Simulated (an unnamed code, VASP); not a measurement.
## Two plane-wave programs on TiAl

INCAR

```
ALGO     = Normal         # electronic algorithm
EDIFF    = 1E-6           # SCF threshold, eV
ENCUT    = 550            # plane-wave cutoff, eV
GGA      = PS             # functional
GGA_COMPAT= F            
ISIF     = 2              # what is computed and relaxed
ISMEAR   = 0              # smearing method
KPAR     = 8            
LASPH    = T              # aspherical terms in the spheres
LCHARG   = F              # write CHGCAR
LREAL    = F              # projectors in reciprocal space
LWAVE    = F              # write WAVECAR
NBANDS   = 23             # bands
NELM     = 120            # most SCF steps
PREC     = Accurate       # precision mode
SIGMA    = 0.15           # smearing width, eV
```

Contents of KPOINTS:

```
k-points
0
Gamma
  20 14 14
```

File POSCAR:

```
TiAl
1.0
   -3.1564740774      0.0000000000      0.0000000000
    0.0000000000      3.1564740774      3.1564740774
    0.0000000000      3.1564740774     -3.1564740774
Ti Al
2 2
Direct
    1.0000000000      0.0000000000      0.0000000000
    1.0000000000      0.5000000000      0.5000000000
    0.5000000000      0.5000000000      0.0000000000
    0.5000000000      0.0000000000      0.5000000000
```

Input for the unnamed code:

```yaml
crystal:
  lattice:
    - [-3.1564740774, 0.0, 0.0]
    - [0.0, 3.1564740774, 3.1564740774]
    - [0.0, 3.1564740774, -3.1564740774]
  atoms:
    - { symbol: Ti, position: [1.0, 0.0, 0.0] }
    - { symbol: Ti, position: [1.0, 0.5, 0.5] }
    - { symbol: Al, position: [0.5, 0.5, 0.0] }
    - { symbol: Al, position: [0.5, 0.0, 0.5] }
basis:
  ecutwfc: 420
kpoints:
  mp_grid: { grid: [20, 14, 14] }
hamiltonian:
  xc: pbesol
scf:
  occupations: { method: gaussian, width: 0.15 }
output:
  forces: true
  stress: true
  eigenvalues: true
  write_density: true
  write_potential: true
  elf: true
  volumetric_format: npy
```

Alike in both runs: task single point; functional PBEsol; k mesh 20 × 14 × 14; occupations gaussian, width 0.15 eV; no spin polarisation.

|  | VASP | unnamed code |
| --- | --- | --- |
| version | VASP 6.6.1 | unnamed code |
| potentials or method | VASP PAW PBE potentials, release 64 (Ti_sv, Al) | scalar-relativistic, plane waves, PAW |
| plane-wave cutoff (eV) | 550 | 420 |
| valence electrons in the cell | 30 | 30 |

|  | VASP | unnamed code | unnamed code less VASP |
| --- | --- | --- | --- |
| gap on the k mesh at the Fermi level (eV) | none | none | - |
| pressure (GPa) | 0.1 | 0.0 | -0.05 |

VASP's potentials were made for PBE, not for PBEsol. A gap of «none» marks a metal or a gap that the smearing closes.

Time and hardware:

|  | unnamed code | VASP |
| --- | --- | --- |
| wall time | 4.9 s | not given |
| run on | 2 threads | 8 cores (one MPI rank each) |
| processor | AMD EPYC 9R45 (Zen 5) | Intel Xeon Platinum 8375C (Ice Lake) |
| launch command | `dft run input.yaml --threads 2 --pin off --max-ram 5120MiB --backend cpu --events-out ev --progress --plain --runs-dir out` | `mpirun -np 8 vasp_std > vasp.out` |

Each time is that of a single run on a shared host, so it is rough. A run may also have computed things that aren't shown. The unnamed code was a development build.
